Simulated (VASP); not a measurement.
# NiO (Fm-3m) in VASP: single point with PBE

Aim: the single point of NiO with PBE.

All numbers are computed with VASP 6.6.1; they aren't measurements. Logs are shortened: lines on timing, memory, paths and dates and some standing lists are left out, and cuts for length are marked.

**1. The cell of the first run**

Symmetry: Fm-3m, No. 225, cubic system. The conventional cell has a = 4.067 Å, b = 4.067 Å, c = 4.067 Å, α = 90.00°, β = 90.00°, γ = 90.00°. Ni (site symmetry m-3m) has 6 O at 2.03 Å within 2.7 Å. Within 2.7 Å of O (site symmetry m-3m) lie 6 Ni at 2.03 Å.

**2. Single point, PBE, collinear spin, ferromagnetic start**

The input, POSCAR:

```
NiO
1.0
    0.0000000000      2.0335545100      2.0335545100
    2.0335545100      0.0000000000      2.0335545100
    2.0335545100      2.0335545100      0.0000000000
Ni O
1 1
Direct
    0.0000000000      0.0000000000      0.0000000000
    0.5000000000      0.5000000000      0.5000000000
```

The input, INCAR.step1:

```
PREC = Accurate
ENCUT = 520
EDIFF = 1E-6
ISMEAR = -1
SIGMA = 0.0146
LREAL = F
LASPH = T
NELM = 200
ALGO = Normal
ISIF = 2
LWAVE = F
LCHARG = T
ISPIN = 2
MAGMOM = 2 0
LMAXMIX = 4
GGA = PE
NBANDS = 19
GGA_COMPAT = F
NEDOS = 2001
LORBIT = 11
```

The input, KPOINTS.step1:

```
regular mesh
0
Gamma
  10 10 10
```

The input, INCAR.step2:

```
PREC = Accurate
ENCUT = 520
EDIFF = 1E-6
ISMEAR = -5
SIGMA = 0.0146
LREAL = F
LASPH = T
NELM = 200
ALGO = Normal
ISIF = 2
LWAVE = F
LCHARG = F
ISPIN = 2
MAGMOM = 2 0
LORBIT = 11
LMAXMIX = 4
GGA = PE
NBANDS = 19
NEDOS = 2001
ICHARG = 11
GGA_COMPAT = F
```

The input, KPOINTS.step2:

```
regular mesh
0
Gamma
  15 15 15
```

Potentials or basis: VASP PAW PBE potentials, release 64 (Ni, O).

Started as:

```console
$ cat potpaw_PBE.64/Ni/POTCAR potpaw_PBE.64/O/POTCAR > POTCAR
$ cp INCAR.step1 INCAR
$ cp KPOINTS.step1 KPOINTS
$ mpirun -np 1 vasp_std > vasp.out
$ cp INCAR.step2 INCAR
$ cp KPOINTS.step2 KPOINTS
$ mpirun -np 1 vasp_std > vasp.out
```

OUTCAR:

```text
PREC = Accurate
   ENCUT = 520
   EDIFF = 1E-6
   ISMEAR = -5
   LREAL = F
   LASPH = T
   NELM = 200
   ISIF = 2
   ISPIN = 2
   LORBIT = 11
   GGA = PE
   ICHARG = 11

 ion  position               nearest neighbor table
   1  0.000  0.000  0.000-   2 2.03   2 2.03   2 2.03   2 2.03   2 2.03   2 2.03
   2  0.500  0.500  0.500-   1 2.03   1 2.03   1 2.03   1 2.03   1 2.03   1 2.03

  LATTYP: Found a face centered cubic cell.
 ALAT       =     4.0671090200

  Lattice vectors:

 A1 = (   0.0000000000,   2.0335545100,   2.0335545100)
 A2 = (   2.0335545100,   0.0000000000,   2.0335545100)
 A3 = (   2.0335545100,   2.0335545100,   0.0000000000)

Analysis of symmetry for initial positions (statically):
=====================================================================
 Subroutine PRICEL returns:
 Original cell was already a primitive cell.

 Routine SETGRP: Setting up the symmetry group for a
 face centered cubic supercell.

 Subroutine GETGRP returns: Found 48 space group operations
 (whereof 48 operations were pure point group operations)
 out of a pool of 48 trial point group operations.

The static configuration has the point symmetry O_h .

Analysis of symmetry for dynamics (positions and initial velocities):
=====================================================================
 Subroutine PRICEL returns:
 Original cell was already a primitive cell.

 Routine SETGRP: Setting up the symmetry group for a
 face centered cubic supercell.

 Subroutine GETGRP returns: Found 48 space group operations
 (whereof 48 operations were pure point group operations)
 out of a pool of 48 trial point group operations.

The dynamic configuration has the point symmetry O_h .

Analysis of structural, dynamic, and magnetic symmetry:
=====================================================================
 Subroutine PRICEL returns:
 Original cell was already a primitive cell.

 Routine SETGRP: Setting up the symmetry group for a
 face centered cubic supercell.

 Subroutine GETGRP returns: Found 48 space group operations
 (whereof 48 operations were pure point group operations)
 out of a pool of 48 trial point group operations.

The overall configuration has the point symmetry O_h .

 Subroutine INISYM returns: Found 48 space group operations
 (whereof 48 operations are pure point group operations),
 and found     1 'primitive' translations

----------------------------------------------------------------------------------------

                                     Primitive cell

  volume of cell :      16.8189

  direct lattice vectors                    reciprocal lattice vectors
     0.000000000  2.033554510  2.033554510    -0.245874894  0.245874894  0.245874894
     2.033554510  0.000000000  2.033554510     0.245874894 -0.245874894  0.245874894
     2.033554510  2.033554510  0.000000000     0.245874894  0.245874894 -0.245874894

  length of vectors
     2.875880368  2.875880368  2.875880368     0.425867809  0.425867809  0.425867809

  position of ions in fractional coordinates (direct lattice)
     0.000000000  0.000000000  0.000000000
     0.500000000  0.500000000  0.500000000

  ion indices of the primitive-cell ions
   primitive index   ion index
                 1           1
                 2           2

----------------------------------------------------------------------------------------

 KPOINTS: regular mesh

Automatic generation of k-mesh.
 Grid dimensions read from file:
 generate k-points for:   15   15   15

 Generating k-lattice:

  Cartesian coordinates                     Fractional coordinates (reciprocal lattice)
    -0.016391660  0.016391660  0.016391660     0.066666667  0.000000000  0.000000000
     0.016391660 -0.016391660  0.016391660     0.000000000  0.066666667  0.000000000
     0.016391660  0.016391660 -0.016391660     0.000000000  0.000000000  0.066666667

  Length of vectors
     0.028391187  0.028391187  0.028391187

  Shift w.r.t. Gamma in fractional coordinates (k-lattice)
     0.000000000  0.000000000  0.000000000

 TETIRR: Found    484 inequivalent tetrahedra from    20250

 Subroutine IBZKPT returns following result:
 ===========================================

 Found    120 irreducible k-points:

 Following reciprocal coordinates:
            Coordinates               Weight
  0.000000  0.000000  0.000000      1.000000
  0.066667  0.000000  0.000000      8.000000
  0.133333  0.000000  0.000000      8.000000
  0.200000  0.000000  0.000000      8.000000
  0.266667  0.000000  0.000000      8.000000
  0.333333  0.000000  0.000000      8.000000
[... 16 lines left out ...]
  0.133333  0.133333  0.000000      6.000000
  0.200000  0.133333  0.000000     24.000000
 [... further k-points ...]
   k-points           NKPTS =    120   k-points in BZ     NKDIM =    120   number of bands    NBANDS=     19
   number of dos      NEDOS =   2001   number of ions     NIONS =      2
   total plane-waves  NPLWV =  13824
   dimension x,y,z NGX =    24 NGY =   24 NGZ =   24
   dimension x,y,z NGXF=    48 NGYF=   48 NGZF=   48
   ions per type =               1   1
   NGX,Y,Z   is equivalent  to a cutoff of  13.87, 13.87, 13.87 a.u.
   NGXF,Y,Z  is equivalent  to a cutoff of  27.75, 27.75, 27.75 a.u.
 SYSTEM =  unknown system
   PREC   = accura    normal or accurate (medium, high low for compatibility)
   ISTART =      0    job   : 0-new  1-cont  2-samecut
   ICHARG =     11    charge: 1-file 2-atom 10-const
   ISPIN  =      2    spin polarized calculation?
   LNONCOLLINEAR =      F non collinear calculations
   LSORBIT =      F    spin-orbit coupling
   LASPH  =      T    aspherical Exc in radial PAW
   ENCUT  =  520.0 eV  38.22 Ry    6.18 a.u.   5.35  5.35  5.35*2*pi/ulx,y,z
   NELM   =    200;   NELMIN=  2; NELMDL=  0     # of ELM steps
   EDIFF  = 0.1E-05   stopping-criterion for ELM
   LREAL  =      F    real-space projection
   EDIFFG = 0.1E-04   stopping-criterion for IOM
   NSW    =      0    number of steps for IOM
   IBRION =     -1    ionic relax: 0-MD 1-quasi-New 2-CG
   NFREE  =      0    steps in history (QN), initial steepest desc. (CG)
   ISIF   =      2    stress and relaxation
   ISYM   =      2    0-nonsym 1-usesym 2-fastsym
   POTIM  = 0.5000    time-step for ionic-motion
   TEBEG  =    0.0;   TEEND  =   0.0 temperature during run
   PSTRESS=    0.0 pullay stress
   NELECT =      16.0000    total number of electrons
   NUPDOWN=      -1.0000    fix difference up-down
   EMIN   =  10.00;   EMAX   =-10.00  energy-range for DOS
   EFERMI =   0.00;   METHOD = LEGACY
   ISMEAR =    -5;   SIGMA  =   0.01  broadening in eV -4-tet -1-fermi 0-gaus
   EFERMI_NEDOS =   21; number of points for ismear=-14 and -15
   IALGO  =     38    algorithm
   IMIX   =      4    mixing-type and parameters
     AMIX     =   0.40;   BMIX     =  1.00
     AMIX_MAG =   1.60;   BMIX_MAG =  1.00
  volume/ion in A,a.u.               =       8.41        56.75
  Fermi-wavevector in a.u.,A,eV,Ry     =   1.610086  3.042621 35.271419  2.592376
  Thomas-Fermi vector in A             =   2.705692
   LORBIT       =     11    0 simple, 1 ext, 2 COOP (PROOUT), +10 PAW based schemes
   GGA     = PE    functional components
   LHFCALC =     F    Hartree Fock is set to
   AEXX    =    0.0000 exact exchange contribution
   IVDW    =     0    specifies the selected vdW correction
   LEPSILON=     F    determine dielectric tensor
   LRPA    =     F    only Hartree local field effects (RPA)
 spin polarized calculation
 Fermi weights with tetrahedron method with Bloechl corrections
  energy-cutoff  :      520.00
  volume of cell :       16.82
 maximum number of plane-waves:       465
 NGX is ok and might be reduce to    24

 number of electron      16.0000000 magnetization       1.3776812

 Free energy of the ion-electron system (eV)
  ---------------------------------------------------
  ext. energy  EPLUGINS =         0.00000000
  ---------------------------------------------------
  free energy    TOTEN  =       -11.35866250 eV

  energy without entropy =      -11.35866250  energy(sigma->0) =      -11.35866250

 E-fermi :   9.1992     XC(G=0): -13.1558

 val. band max:        9.2220466711   @ k =  -0.3333   0.2667   0.0667
 cond. band min:       9.1297837467   @ k =   0.1333   0.1333   0.0000
 fundamental gap:     -0.0922629244
 Fermi energy:         9.1991675013

 spin component 1

 k-point     1 :       0.0000    0.0000    0.0000
  band No.  band energies     occupation
      1     -12.0960      1.00000
      2       5.7137      1.00000
      3       5.7137      1.00000
      4       5.7137      1.00000
      5       6.1773      1.00000
      6       6.1774      1.00000
[... 11 lines left out ...]
     18      36.1312      0.00000
     19      36.1312      0.00000
[... 485 lines left out ...]
 k-point    24 :       0.2000    0.1333    0.0000
  band No.  band energies     occupation
      1     -11.6194      1.00000
      2       2.8904      1.00000
      3       4.5963      1.00000
      4       4.6658      1.00000
      5       6.2709      1.00000
      6       6.4393      1.00000
[... 11 lines left out ...]
     18      38.2620      0.00000
     19      41.2618      0.00000

 [... further k-points ...]

 spin component 2

 k-point     1 :       0.0000    0.0000    0.0000
  band No.  band energies     occupation
      1     -11.7775      1.00000
      2       6.0879      1.00000
      3       6.0879      1.00000
      4       6.0879      1.00000
      5       7.0845      1.00000
      6       7.0845      1.00000
[... 11 lines left out ...]
     18      36.6311      0.00000
     19      36.6312      0.00000
[... 485 lines left out ...]
 k-point    24 :       0.2000    0.1333    0.0000
  band No.  band energies     occupation
      1     -11.2905      1.00000
      2       3.5046      1.00000
      3       5.0713      1.00000
      4       5.1634      1.00000
      5       6.9010      1.00000
      6       7.8726      1.00000
[... 11 lines left out ...]
     18      38.6847      0.00000
     19      41.7759      0.00000

 [... further k-points ...]
[... 5 lines left out ...]
  --------------------------------------------------------------------------------------
  -------------------------------------------------------------------------------------
  Total        2.1105078      2.1105078      2.1105078     -0.0000000     -0.0000000      0.0000000
  in kB      201.0481596    201.0481596    201.0481596     -0.0000000     -0.0000000      0.0000000
  external PRESSURE =     201.0481596 kB  Pullay stress =       0.0000000 kB

 VOLUME and BASIS-vectors are now :
 -----------------------------------------------------------------------------
  energy-cutoff  :      520.00
  volume of cell :       16.82
      direct lattice vectors                 reciprocal lattice vectors
     0.000000000  2.033554510  2.033554510    -0.245874894  0.245874894  0.245874894
     2.033554510  0.000000000  2.033554510     0.245874894 -0.245874894  0.245874894
     2.033554510  2.033554510  0.000000000     0.245874894  0.245874894 -0.245874894

 POSITION                                       TOTAL-FORCE (eV/Angst)
 -----------------------------------------------------------------------------------
      0.00000      0.00000      0.00000         0.000000     -0.000000     -0.000000
      2.03355      2.03355      2.03355        -0.000000      0.000000      0.000000
 -----------------------------------------------------------------------------------
    total drift:                                0.000000     -0.000000     -0.000000

  FREE ENERGIE OF THE ION-ELECTRON SYSTEM (eV)
  ---------------------------------------------------
  free  energy   TOTEN  =       -11.3586624951 eV

  energy  without entropy=      -11.3586624951  energy(sigma->0) =      -11.35866250

 total charge

# of ion       s       p       d       tot
------------------------------------------
    1        0.358   0.468   8.334   9.159
    2        1.560   3.455   0.000   5.016
--------------------------------------------------
tot          1.918   3.923   8.334  14.175

 magnetization (x)

# of ion       s       p       d       tot
------------------------------------------
    1        0.012   0.016   1.160   1.188
    2        0.028   0.173   0.000   0.201
--------------------------------------------------
tot          0.040   0.188   1.160   1.389
```

Wall time 54 s (1 thread of Intel Xeon 8481C, shared host); peak memory 0.19 GiB.

What came out:

```
Net moment                                            : 1.38 μB per cell
Site moments                                          : Ni +1.19; O +0.20 μB
Valence electrons inside the program's atomic spheres : Ni 9.16; O 5.02
```

Caveat: a cell with one magnetic atom can't hold antiferromagnetic order, which such compounds often take; semilocal functionals often make such compounds metallic where correlation or magnetic order opens a gap, which also shifts bond lengths.
